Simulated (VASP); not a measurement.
Set up this calculation in VASP 6.6.1, as the native input.

```
Task                   : single point
Functional             : r2SCAN
Potentials or basis    : VASP PAW PBE potentials, release 64 (Cl, Lu, O, As)
Cutoff                 : 520 eV
k mesh                 : 5 × 5 × 2, shifted
Occupations            : methfessel-paxton, width 0.0973 eV
Spin                   : no spin polarisation
Dipole correction      : no
Further INCAR settings : ALGO = Normal; EDIFF = 1e-06; NBANDS = 43
```

LuAs2ClO4:

```xyz
8
Lattice="3.7699 -0.0260 -0.0553 -0.0260 3.7147 -0.0433 -0.1282 -0.1003 8.5228" Properties=species:S:1:pos:R:3 pbc="T T T"
Cl    3.6121    3.5857    4.1203
Lu    3.6199   -0.1155    8.4077
O     1.7396    3.6043    7.1707
O    -0.1022    1.8499    7.2201
O     1.8700    0.0188    1.2729
O     3.7183    1.8182    1.1934
As    1.7592    1.7591    6.0575
As    1.8640    1.7826    2.3367
```

One way to write it, as run:

POSCAR

```
LuAs2ClO4
1.0
    3.7699352300     -0.0260212500     -0.0553364000
   -0.0260212500      3.7147283600     -0.0432851000
   -0.1281795000     -0.1002649000      8.5227894600
Cl Lu O As
1 1 4 2
Direct
    0.9817540000      0.9855020000      0.4948270000
    0.9939890000      0.0026810000      0.9929600000
    0.4972000000      0.9966910000      0.8496480000
    0.0053750000      0.5209780000      0.8498310000
    0.5013030000      0.0126810000      0.1526740000
    0.9948360000      0.5004480000      0.1490290000
    0.4944310000      0.4963360000      0.7164740000
    0.5073490000      0.4909740000      0.2799620000
```

INCAR.step1

```
SYSTEM = LuAs2ClO4
  PREC = Accurate
  ENCUT = 520
  ISMEAR = 1
  SIGMA = 0.0973
  LREAL = .False.
  LASPH = .True.
  NELM = 100
  NBANDS = 43
  GGA = PE
  ALGO = Normal
  EDIFF = 1E-4
  LWAVE = .True.
  LCHARG = .False.
```

INCAR.step2

```
SYSTEM = LuAs2ClO4
  PREC = Accurate
  ENCUT = 520
  EDIFF = 1E-6
  ISMEAR = 1
  SIGMA = 0.0973
  LREAL = .False.
  LASPH = .True.
  NELM = 100
  ALGO = Normal
  ISIF = 2
  LWAVE = .False.
  LCHARG = .True.
  METAGGA = R2SCAN
  LMIXTAU = .True.
  LELF = .True.
  LVHAR = .True.
  NBANDS = 43
  ISTART = 1
```

KPOINTS

```
Automatic mesh
0
Gamma
  5 5 2
  0.5 0.5 0
```

Potentials or basis: VASP PAW PBE potentials, release 64 (Cl, Lu, O, As).

Command:

```sh
$ cat potpaw_PBE.64/Cl/POTCAR potpaw_PBE.64/Lu/POTCAR potpaw_PBE.64/O/POTCAR potpaw_PBE.64/As/POTCAR > POTCAR
$ cp INCAR.step1 INCAR
$ mpirun -np 1 vasp_std > vasp.out
$ cp INCAR.step2 INCAR
$ mpirun -np 1 vasp_std > vasp.out
```

Results of the run:

```json
{"Pressure": "-9.0 GPa", "Largest force": "3.442 eV/Å", "Band gap on the k mesh": "1.00 eV (least direct gap 1.68 eV)"}
```

Caveat: the cell stands under tension; the PAW data sets were made with another functional, which shifts forces and pressure a little; spin-orbit coupling is left out, which moves the levels of the heavy elements; a shifted mesh leaves out Γ, where band edges can lie.

Run time: 6.5 min on 1 thread of Intel(R) Xeon(R) Platinum 8488C (Sapphire Rapids), with other jobs on the host, peak memory 0.31 GiB.
